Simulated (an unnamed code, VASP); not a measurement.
Two plane-wave programs on GdB

File INCAR:

```
SYSTEM = GdB
PREC = Accurate ; ENCUT = 520
EDIFF = 1E-6 ; ISMEAR = 0
SIGMA = 0.05 ; LREAL = .FALSE.
LASPH = .TRUE. ; NELM = 150
ALGO = Normal ; ISIF = 2
LWAVE = .FALSE. ; LCHARG = .FALSE.
ISPIN = 2 ; MAGMOM = 7.88 0.43
LORBIT = 11 ; LMAXMIX = 6
LDAU = .TRUE. ; LDAUTYPE = 2
LDAUL = 3 -1 ; LDAUU = 6 0
LDAUJ = 0 0 ; LDAUPRINT = 1
GGA = PE ; NBANDS = 22
```

The input KPOINTS:

```
regular mesh
0
G
  10 10 10
  0 0 0
```

File POSCAR:

```
GdB
1.0
    0.0000000000      2.7718531577      2.7718531577
    2.7718531577      0.0000000000      2.7718531577
    2.7718531577      2.7718531577      0.0000000000
Gd B
1 1
Direct
    0.5000000000      0.5000000000      0.5000000000
    0.0000000000      0.0000000000      0.0000000000
```

Input for the unnamed code:

```yaml
crystal:
  lattice:
    - [0.0, 2.7718531577, 2.7718531577]
    - [2.7718531577, 0.0, 2.7718531577]
    - [2.7718531577, 2.7718531577, 0.0]
  atoms:
    - { symbol: Gd, position: [0.5, 0.5, 0.5], spin: 7.87 }
    - { symbol: B, position: [0.0, 0.0, 0.0] }
basis:
  ecutwfc: 420
  ecutrho_ratio: 4
kpoints:
  mp_grid: { grid: [10, 10, 10] }
hamiltonian:
  xc: pbe
  hubbard:
    sites:
      - { species: Gd, l: f, u_eff: 6.0, starting_ns: start.occupation_matrices }
    ns_hold: { iters: 6 }
scf:
  occupations: { method: gaussian, width: 0.05 }
  lower_state_search: "off"
output:
  forces: true
  stress: true
  eigenvalues: true
  populations: true
  hubbard: { sites: [{ species: Gd, l: f }] }
magnetization:
  spin_polarized: true
```

Alike in both runs: task single point; functional PBE; k mesh 10 × 10 × 10; occupations gaussian, width 0.05 eV; collinear spin; Hubbard terms Gd f U = 6.0 eV.

|  | VASP | unnamed code |
| --- | --- | --- |
| version | VASP 6.6.1 | unnamed code |
| potentials or method | VASP PAW PBE potentials, release 64 (Gd, B) | scalar-relativistic, plane waves, PAW |
| plane-wave cutoff (eV) | 520 | 420 |
| valence electrons in the cell | 21 | 21 |

```csv
,VASP,unnamed code,unnamed code less VASP
gap on the k mesh at the Fermi level (eV),none,none,-
pressure (GPa),-4.4,-4.6,-0.23
net moment per atom (μB),4.02,4.02,0.000
size of the moment on the site where the two differ most (μB),0.22,0.39,+0.168
```

Site moments also hang on the region over which each program counts them. The programs project onto different local orbitals, so the same U acts differently, and such runs can settle in different states. A gap of «none» marks a metal or a gap that the smearing closes. The unnamed code's warnings: filled band counts differ across k points.

Spin-orbit coupling is off throughout.

Cost of the runs:

- unnamed code: 4 s of wall time on 2 threads of an Arm Neoverse V2, started by `dft run input.yaml --threads 2 --pin off --max-ram 2662MiB --backend cpu --events-out ev --progress --plain --runs-dir out`.

Each run was timed once on a host shared with other jobs, which can slow it. A run may also have computed things that aren't shown. The unnamed code was a development build.
